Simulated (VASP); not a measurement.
A run of VASP 6.6.1:

The input INCAR:

```
PREC = Accurate
ENCUT = 520
EDIFF = 1E-6
ISMEAR = 0
SIGMA = 0.15
LREAL = False
LASPH = True
NELM = 100
ALGO = Normal
ISIF = 2
LWAVE = False
LCHARG = False
GGA = PS
NBANDS = 10
```

The input KPOINTS:

```
regular mesh
0
Gamma
  22 22 22
```

Contents of POSCAR:

```
Ir
1.0
    0.0000000000      1.8909045000      1.8621090000
    1.8909045000      0.0000000000      1.8621090000
    1.8909045000      1.8909045000      0.0000000000
Ir
1
Direct
    0.0000000000      0.0000000000      0.0000000000
```

Potentials or basis: VASP PAW PBE potentials, release 64 (Ir).

Run with:

```sh
$ cat potpaw_PBE.64/Ir/POTCAR > POTCAR
$ mpirun -np 1 vasp_std > vasp.out
```

Hardware: 1 thread of Intel(R) Xeon(R) 6975P-C (Granite Rapids), with other jobs on the host.

Q: How long does it take, and how much memory?

A: Wall time 35 s on 1 thread of Intel(R) Xeon(R) 6975P-C (Granite Rapids), with other jobs on the host, peak memory 0.23 GiB. Counts: scf iterations 12, k points 834.
